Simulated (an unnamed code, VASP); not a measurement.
V in VASP and in the unnamed code

The input INCAR:

```
SYSTEM = V
PREC     = Accurate       ! precision mode
ENCUT    = 520            ! plane-wave cutoff, eV
EDIFF    = 1E-8           ! SCF threshold, eV
ISMEAR   = -1             ! smearing method
SIGMA    = 0.08           ! smearing width, eV
LREAL    = .False.        ! projectors in reciprocal space
LASPH    = .True.         ! aspherical terms in the spheres
NELM     = 150            ! most SCF steps
ALGO     = Normal         ! electronic algorithm
ISIF     = 2              ! what is computed and relaxed
LWAVE    = .False.        ! write WAVECAR
LCHARG   = .False.        ! write CHGCAR
ISPIN    = 2              ! spin polarisation
MAGMOM   = 1.5 1.5        ! initial moments
LORBIT   = 11             ! projections on sites
LMAXMIX  = 4              ! l up to which the mixer works
GGA      = PE             ! functional
LEFG     = .True.       
NBANDS   = 24             ! bands
```

The input KPOINTS:

```
regular mesh
0
Gamma
  10 10 10
  0 0 0
```

The input POSCAR:

```
V
1.0
    0.0000000000      2.7334772435      2.7334772435
    2.7334772435      0.0000000000      2.7334772435
    2.7334772435      2.7334772435      0.0000000000
V
2
Direct
    0.0000000000      0.0000000000      0.0000000000
    0.2500000000      0.2500000000      0.2500000000
```

Input for the unnamed code:

```yaml
crystal:
  lattice:
    - [0.0, 2.7334772435, 2.7334772435]
    - [2.7334772435, 0.0, 2.7334772435]
    - [2.7334772435, 2.7334772435, 0.0]
  atoms:
    - { symbol: V, position: [0.0, 0.0, 0.0], spin: 1.5 }
    - { symbol: V, position: [0.25, 0.25, 0.25], spin: 1.5 }
magnetization:
  spin_polarized: true
kpoints:
  mp_grid: { grid: [10, 10, 10] }
  band_path:
    path:
      - [0.0, 0.0, 0.0]
      - [0.5, 0.0, 0.5]
      - [0.625, 0.25, 0.625]
      - [0.375, 0.375, 0.75]
      - [0.0, 0.0, 0.0]
      - [0.5, 0.5, 0.5]
      - [0.5, 0.25, 0.75]
      - [0.5, 0.0, 0.5]
    npoints: 8
scf:
  occupations: { method: fermi_dirac, width: 0.08 }
hamiltonian:
  xc: pbe
  pseudopotentials: { kind: paw }
output:
  forces: true
  stress: true
  eigenvalues: true
  efg: { contact_densities: true }
  populations: true
  bader: true
  dos: { projected: true, de: 0.2, e_range: [-14, 8] }
  write_density: true
  write_potential: true
  elf: true
  volumetric_format: npy
```

Alike in both runs: task electric field gradients; functional PBE; k mesh 10 × 10 × 10; occupations fermi-dirac, width 0.08 eV; collinear spin.

|  | VASP | unnamed code |
| --- | --- | --- |
| version | VASP 6.6.1 | unnamed code |
| potentials or method | VASP PAW PBE potentials, release 64 (V_sv) | PAW with the unnamed code's default frozen-core files, scalar-relativistic |
| plane-wave cutoff (eV) | 520 | 420 |
| valence electrons in the cell | 26 | 26 |

```csv
,VASP,unnamed code,unnamed code less VASP
pressure (GPa),0.3,0.0,-0.25
net moment per atom (μB),1.87,1.87,-0.003
size of the moment on the site where the two differ most (μB),1.70,1.44,-0.262
```

Site moments also hang on the region over which each program counts them. With one functional, cell and mesh, what is left measures potentials, basis and numerics.

Cost of the runs:

|  | VASP | unnamed code |
| --- | --- | --- |
| wall time | not given | 29 s |
| run on | 1 core | 1 thread |
| processor | AMD EPYC (Zen 3) | not recorded |
| launch command | `mpirun -np 1 vasp_std > vasp.out` | `dft run input.yaml --threads 1 --pin off --max-ram 3072MiB --backend cpu --events-out ev --progress --plain --runs-dir out` |

Each time is that of a single run on a shared host, so it is rough. A time includes anything else that the run computed. The unnamed code was a development build.
